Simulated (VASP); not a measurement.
**CaF3: single point with PBEsol**

Crystal: CaF3.

```
Ca F
1.0
    -1.93666    1.93666    3.28589
     1.93666   -1.93666    3.28589
     1.93666    1.93666   -3.28589
Ca F
1 3
Direct
  0.00000 0.00000 0.00000
  0.50000 0.50000 0.00000
  0.25000 0.75000 0.50000
  0.75000 0.25000 0.50000
```

This cell differs from its parent crystal: volume scaled by 1.06.

| Item | Value |
| --- | --- |
| Program | VASP 6.6.1 |
| Task | single point |
| Functional | PBEsol |
| Potentials or basis | VASP PAW PBE potentials, release 64 (Ca_sv, F) |
| Cutoff | 520 eV |
| k mesh | 10 × 10 × 10 |
| Occupations | fermi-dirac, width 0.05 eV |
| Spin | no spin polarisation |
| Dipole correction | no |
| Further INCAR settings | ALGO = Normal; EDIFF = 1e-06; NBANDS = 24 |

```yaml
Pressure: -7.1 GPa
```

Stress tensor (GPa, compression positive):
```
-6.65  0.00  0.00
 0.00 -6.65  0.00
 0.00  0.00 -8.07
```

Levels at points of the mesh, in eV from the Fermi level:
```
           k point  band 13  band 14  band 15  band 16  band 17  band 18  band 19  band 20
(0.00, 0.00, 0.00)    -1.47    -0.05     0.00     0.00     7.76     8.28     8.65     9.11
(0.50, 0.00, 0.00)    -1.05    -0.38    -0.28    -0.02     8.67     9.07     9.31     9.60
(0.50, 0.50, 0.00)    -0.25    -0.14    -0.06     0.11     8.51     8.60     9.18     9.71
(0.50, 0.50, 0.50)    -0.42    -0.42    -0.26    -0.26     7.70     8.18     8.99     9.34
```

It took 45 s on 1 thread of Intel(R) Xeon(R) 6975P-C (Granite Rapids), with other jobs on the host, peak memory 0.24 GiB.

Caveat: the PAW data sets were made with another functional, which shifts forces and pressure a little; an odd number of electrons without spin polarisation forces a metal; a magnetic or distorted state may lie lower.
